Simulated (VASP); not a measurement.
# Si4Se3 (P4mm) in VASP: single point with PBE

Aim: the single point of Si4Se3 with PBE.

Everything below comes from runs of VASP 6.6.1. Logs are shortened: lines on timing, memory, paths and dates and some standing lists are left out, and cuts for length are marked.

### 1 The cell of the first run

Symmetry: P4mm, No. 99, tetragonal system. The conventional cell has a = 5.326 Å, b = 5.326 Å, c = 8.134 Å, α = 90.00°, β = 90.00°, γ = 90.00°. Si (site symmetry m) has 4 Si at 2.38 to 2.94 Å and 3 Se at 2.59 to 2.68 Å within 3.1 Å. Se (site symmetry 4mm) has 4 Si at 2.68 Å and 1 Se at 3.23 Å within 3.5 Å. Se (site symmetry 4mm) has 4 Si at 2.59 Å and 1 Se at 3.23 Å within 3.4 Å. Within 3.5 Å of Se (site symmetry 4mm) lie 4 Si at 2.62 Å.

The cell was generated, and may not be a known phase.

### 2 Single point, PBE

The input, INCAR:

```
SYSTEM = Si4Se3
ALGO     = Normal         ! electronic algorithm
EDIFF    = 1E-6           ! SCF threshold, eV
ENCUT    = 500            ! plane-wave cutoff, eV
GGA      = PE             ! functional
GGA_COMPAT= .FALSE.      
ISIF     = 2              ! what is computed and relaxed
ISMEAR   = 0              ! smearing method
LASPH    = .TRUE.         ! aspherical terms in the spheres
LCHARG   = .FALSE.        ! write CHGCAR
LREAL    = .FALSE.        ! projectors in reciprocal space
LWAVE    = .FALSE.        ! write WAVECAR
NBANDS   = 26             ! bands
NELM     = 120            ! most SCF steps
PREC     = Accurate       ! precision mode
SIGMA    = 0.2            ! smearing width, eV
```

The input, KPOINTS:

```
k-points
0
G
  4 4 2
  0 0 0
```

The input, POSCAR:

```
Si4Se3
1.0
    5.3261526113      0.0000000000      0.0000000000
    0.0000000000      5.3261526113      0.0000000000
    0.0000000000      0.0000000000      8.1338077494
Si Se
4 3
Direct
    0.7762508119      0.7762508119      0.2315282494
    0.2237491881      0.2237491881      0.2315282494
    0.2237491881      0.7762508119      0.2315282494
    0.7762508119      0.2237491881      0.2315282494
    0.5000000000      0.5000000000      0.4383937299
    0.5000000000      0.5000000000      1.0416163041
    0.0000000000      0.0000000000      0.9855619285
```

Potentials or basis: VASP PAW PBE potentials, release 64 (Si, Se).

The run is started by

```console
cat potpaw_PBE.64/Si/POTCAR potpaw_PBE.64/Se/POTCAR > POTCAR
mpirun -np 1 vasp_std > vasp.out
```

OUTCAR:

```text
SYSTEM = Si4Se3
   EDIFF = 1E-6
   ENCUT = 500
   GGA = PE
   ISIF = 2
   ISMEAR = 0
   LASPH = .TRUE.
   LREAL = .FALSE.
   NELM = 120
   PREC = Accurate

 ion  position               nearest neighbor table
   1  0.776  0.776  0.232-   3 2.38   4 2.38   6 2.59   7 2.62   5 2.68   4 2.94   3 2.94
   2  0.224  0.224  0.232-   3 2.38   4 2.38   6 2.59   7 2.62   5 2.68   3 2.94   4 2.94
   3  0.224  0.776  0.232-   1 2.38   2 2.38   6 2.59   7 2.62   5 2.68   1 2.94   2 2.94
   4  0.776  0.224  0.232-   1 2.38   2 2.38   6 2.59   7 2.62   5 2.68   1 2.94   2 2.94
   5  0.500  0.500  0.438-   1 2.68   2 2.68   3 2.68   4 2.68
   6  0.500  0.500  0.042-   1 2.59   2 2.59   3 2.59   4 2.59
   7  0.000  0.000  0.986-   1 2.62   2 2.62   3 2.62   4 2.62

  LATTYP: Found a simple tetragonal cell.
 ALAT       =     5.3261526113
 C/A-ratio  =     1.5271450788

  Lattice vectors:

 A1 = (   5.3261526113,   0.0000000000,   0.0000000000)
 A2 = (   0.0000000000,   5.3261526113,   0.0000000000)
 A3 = (   0.0000000000,   0.0000000000,   8.1338077494)

Analysis of symmetry for initial positions (statically):
=====================================================================
 Subroutine PRICEL returns:
 Original cell was already a primitive cell.

 Routine SETGRP: Setting up the symmetry group for a
 simple tetragonal supercell.

 Subroutine GETGRP returns: Found  8 space group operations
 (whereof  8 operations were pure point group operations)
 out of a pool of 16 trial point group operations.

The static configuration has the point symmetry C_4v.

Analysis of symmetry for dynamics (positions and initial velocities):
=====================================================================
 Subroutine PRICEL returns:
 Original cell was already a primitive cell.

 Routine SETGRP: Setting up the symmetry group for a
 simple tetragonal supercell.

 Subroutine GETGRP returns: Found  8 space group operations
 (whereof  8 operations were pure point group operations)
 out of a pool of 16 trial point group operations.

The dynamic configuration has the point symmetry C_4v.

 Subroutine INISYM returns: Found  8 space group operations
 (whereof  8 operations are pure point group operations),
 and found     1 'primitive' translations

----------------------------------------------------------------------------------------

                                     Primitive cell

  volume of cell :     230.7391

  direct lattice vectors                    reciprocal lattice vectors
     5.326152611  0.000000000  0.000000000     0.187752788  0.000000000  0.000000000
     0.000000000  5.326152611  0.000000000     0.000000000  0.187752788  0.000000000
     0.000000000  0.000000000  8.133807749     0.000000000  0.000000000  0.122943648

  length of vectors
     5.326152611  5.326152611  8.133807749     0.187752788  0.187752788  0.122943648

  position of ions in fractional coordinates (direct lattice)
     0.776250812  0.776250812  0.231528249
     0.223749188  0.223749188  0.231528249
     0.223749188  0.776250812  0.231528249
     0.776250812  0.223749188  0.231528249
     0.500000000  0.500000000  0.438393730
     0.500000000  0.500000000  0.041616304
     0.000000000  0.000000000  0.985561928

  ion indices of the primitive-cell ions
   primitive index   ion index
                 1           1
                 2           2
                 3           3
                 4           4
                 5           5
                 6           6
                 7           7

----------------------------------------------------------------------------------------

 KPOINTS: k-points

Automatic generation of k-mesh.
 Grid dimensions read from file:
 generate k-points for:    4    4    2

 Generating k-lattice:

  Cartesian coordinates                     Fractional coordinates (reciprocal lattice)
     0.046938197  0.000000000  0.000000000     0.250000000  0.000000000  0.000000000
     0.000000000  0.046938197  0.000000000     0.000000000  0.250000000  0.000000000
     0.000000000  0.000000000  0.061471824     0.000000000  0.000000000  0.500000000

  Length of vectors
     0.046938197  0.046938197  0.061471824

  Shift w.r.t. Gamma in fractional coordinates (k-lattice)
     0.000000000  0.000000000  0.000000000

 Subroutine IBZKPT returns following result:
 ===========================================

 Found     12 irreducible k-points:

 Following reciprocal coordinates:
            Coordinates               Weight
  0.000000  0.000000  0.000000      1.000000
  0.250000  0.000000  0.000000      4.000000
  0.500000  0.000000  0.000000      2.000000
  0.250000  0.250000  0.000000      4.000000
  0.500000  0.250000  0.000000      4.000000
  0.500000  0.500000  0.000000      1.000000
  0.000000  0.000000  0.500000      1.000000
  0.250000  0.000000  0.500000      4.000000
  0.500000  0.000000  0.500000      2.000000
  0.250000  0.250000  0.500000      4.000000
  0.500000  0.250000  0.500000      4.000000
  0.500000  0.500000  0.500000      1.000000
   k-points           NKPTS =     12   k-points in BZ     NKDIM =     12   number of bands    NBANDS=     26
   number of dos      NEDOS =    301   number of ions     NIONS =      7
   total plane-waves  NPLWV =  96000
   dimension x,y,z NGX =    40 NGY =   40 NGZ =   60
   dimension x,y,z NGXF=    80 NGYF=   80 NGZF=  120
   ions per type =               4   3
   NGX,Y,Z   is equivalent  to a cutoff of  12.49, 12.49, 12.26 a.u.
   NGXF,Y,Z  is equivalent  to a cutoff of  24.97, 24.97, 24.53 a.u.
 SYSTEM =  Si4Se3
   PREC   = accura    normal or accurate (medium, high low for compatibility)
   ISTART =      0    job   : 0-new  1-cont  2-samecut
   ICHARG =      2    charge: 1-file 2-atom 10-const
   ISPIN  =      1    spin polarized calculation?
   LNONCOLLINEAR =      F non collinear calculations
   LSORBIT =      F    spin-orbit coupling
   LASPH  =      T    aspherical Exc in radial PAW
   ENCUT  =  500.0 eV  36.75 Ry    6.06 a.u.   9.71  9.71 14.83*2*pi/ulx,y,z
   NELM   =    120;   NELMIN=  2; NELMDL= -5     # of ELM steps
   EDIFF  = 0.1E-05   stopping-criterion for ELM
   LREAL  =      F    real-space projection
   EDIFFG = 0.1E-04   stopping-criterion for IOM
   NSW    =      0    number of steps for IOM
   IBRION =     -1    ionic relax: 0-MD 1-quasi-New 2-CG
   NFREE  =      0    steps in history (QN), initial steepest desc. (CG)
   ISIF   =      2    stress and relaxation
   ISYM   =      2    0-nonsym 1-usesym 2-fastsym
   POTIM  = 0.5000    time-step for ionic-motion
   TEBEG  =    0.0;   TEEND  =   0.0 temperature during run
   PSTRESS=    0.0 pullay stress
   NELECT =      34.0000    total number of electrons
   NUPDOWN=      -1.0000    fix difference up-down
   EMIN   =  10.00;   EMAX   =-10.00  energy-range for DOS
   EFERMI =   0.00;   METHOD = LEGACY
   ISMEAR =     0;   SIGMA  =   0.20  broadening in eV -4-tet -1-fermi 0-gaus
   EFERMI_NEDOS =   21; number of points for ismear=-14 and -15
   IALGO  =     38    algorithm
   IMIX   =      4    mixing-type and parameters
     AMIX     =   0.40;   BMIX     =  1.00
     AMIX_MAG =   1.60;   BMIX_MAG =  1.00
  volume/ion in A,a.u.               =      32.96       222.44
  Fermi-wavevector in a.u.,A,eV,Ry     =   0.864691  1.634028 10.172939  0.747690
  Thomas-Fermi vector in A             =   1.982825
   LORBIT       =      0    0 simple, 1 ext, 2 COOP (PROOUT), +10 PAW based schemes
   GGA     = PE    functional components
   LHFCALC =     F    Hartree Fock is set to
   AEXX    =    0.0000 exact exchange contribution
   IVDW    =     0    specifies the selected vdW correction
   LEPSILON=     F    determine dielectric tensor
   LRPA    =     F    only Hartree local field effects (RPA)
 non-spin polarized calculation
 Gauss-broadening in eV      SIGMA  =   0.20
  energy-cutoff  :      500.00
  volume of cell :      230.74
 maximum number of plane-waves:      5896
 NGX is ok and might be reduce to    40

 number of electron      33.9999997 magnetization

 Free energy of the ion-electron system (eV)
  ---------------------------------------------------
  ext. energy  EPLUGINS =         0.00000000
  ---------------------------------------------------
  free energy    TOTEN  =       -30.29497473 eV

  energy without entropy =      -30.22538816  energy(sigma->0) =      -30.26018145

 E-fermi :   1.9958     XC(G=0):  -7.0891

 val. band max:        1.9560068219   @ k =   0.5000   0.2500   0.0000
 cond. band min:       2.0373365584   @ k =   0.5000   0.2500   0.5000
 fundamental gap:      0.0813297365
 Fermi energy:         1.9958263442

 k-point     1 :       0.0000    0.0000    0.0000
  band No.  band energies     occupation
      1     -13.0893      2.00000
      2     -11.4775      2.00000
      3     -11.1514      2.00000
      4      -7.6331      2.00000
      5      -6.2193      2.00000
      6      -6.2193      2.00000
[... 18 lines left out ...]
     25       5.5481      0.00000
     26       6.0081      0.00000

 k-point     2 :       0.2500    0.0000    0.0000
  band No.  band energies     occupation
      1     -12.9451      2.00000
      2     -11.6390      2.00000
      3     -11.1577      2.00000
      4      -7.7638      2.00000
      5      -6.3050      2.00000
      6      -5.9152      2.00000
[... 18 lines left out ...]
     25       5.8752      0.00000
     26       6.2677      0.00000

 k-point     3 :       0.5000    0.0000    0.0000
  band No.  band energies     occupation
      1     -12.7409      2.00000
      2     -11.8799      2.00000
      3     -11.1457      2.00000
      4      -7.8979      2.00000
      5      -6.2944      2.00000
      6      -5.0261      2.00000
[... 224 lines left out ...]
 k-point    11 :       0.5000    0.2500    0.5000
  band No.  band energies     occupation
      1     -12.6881      2.00000
      2     -11.8260      2.00000
      3     -11.1398      2.00000
      4      -7.7646      2.00000
      5      -6.9544      2.00000
      6      -6.2297      2.00000
[... 18 lines left out ...]
     25       6.0778      0.00000
     26       6.4755      0.00000

 k-point    12 :       0.5000    0.5000    0.5000
  band No.  band energies     occupation
      1     -12.6361      2.00000
      2     -11.7697      2.00000
      3     -11.1249      2.00000
      4      -7.3952      2.00000
      5      -7.3952      2.00000
      6      -7.1290      2.00000
[... 18 lines left out ...]
     25       5.1119      0.00000
     26       5.1244      0.00000

------------------------ aborting loop because EDIFF is reached ----------------------------------------

  FORCE on cell =-STRESS in cart. coord.  units (eV):
  Direction    XX          YY          ZZ          XY          YZ          ZX
  --------------------------------------------------------------------------------------
  -------------------------------------------------------------------------------------
  Total        0.5136037      0.5136037      0.1150540      0.0000000      0.0000000      0.0000000
  in kB        3.5662978      3.5662978      0.7988977      0.0000000      0.0000000      0.0000000
  external PRESSURE =       2.6438311 kB  Pullay stress =       0.0000000 kB

 VOLUME and BASIS-vectors are now :
 -----------------------------------------------------------------------------
  energy-cutoff  :      500.00
  volume of cell :      230.74
      direct lattice vectors                 reciprocal lattice vectors
     5.326152611  0.000000000  0.000000000     0.187752788  0.000000000  0.000000000
     0.000000000  5.326152611  0.000000000     0.000000000  0.187752788  0.000000000
     0.000000000  0.000000000  8.133807749     0.000000000  0.000000000  0.122943648

 POSITION                                       TOTAL-FORCE (eV/Angst)
 -----------------------------------------------------------------------------------
      4.13443      4.13443      1.88321         0.002343      0.002343     -0.012261
      1.19172      1.19172      1.88321        -0.002343     -0.002343     -0.012261
      1.19172      4.13443      1.88321        -0.002343      0.002343     -0.012261
      4.13443      1.19172      1.88321         0.002343     -0.002343     -0.012261
      2.66308      2.66308      3.56581         0.000000      0.000000      0.078074
      2.66308      2.66308      0.33850        -0.000000     -0.000000     -0.000703
      0.00000      0.00000      8.01637         0.000000      0.000000     -0.028329
 -----------------------------------------------------------------------------------
    total drift:                               -0.000000     -0.000000     -0.000082

  FREE ENERGIE OF THE ION-ELECTRON SYSTEM (eV)
  ---------------------------------------------------
  free  energy   TOTEN  =       -30.2949747280 eV

  energy  without entropy=      -30.2253881640  energy(sigma->0) =      -30.26018145
```

Wall time 68 s (1 thread of Intel Xeon (Emerald Rapids), shared host); peak memory 0.31 GiB.

What came out:

| Item | Value |
| --- | --- |
| Free energy | -30.2950 eV |
| Pressure | 0.3 GPa |
| Largest force | 0.078 eV/Å |
| Band gap on the k mesh | zero (bands 17 and 18 overlap by 0.92 eV) |

Forces on the atoms (eV/Å):
```
Si   0.002  0.002 -0.012
Si  -0.002 -0.002 -0.012
Si  -0.002  0.002 -0.012
Si   0.002 -0.002 -0.012
Se   0.000  0.000  0.078
Se   0.000  0.000 -0.001
Se   0.000  0.000 -0.028
```

Caveat: the k points lie up to 0.39 Å⁻¹ apart, too coarse for converged energies and pressures of a metal; this functional lacks dispersion, which binds layers or chains, so the pressure and a relaxed spacing across them are unreliable.

The gap in the log of VASP goes by the Fermi energy; the results here count the filled bands.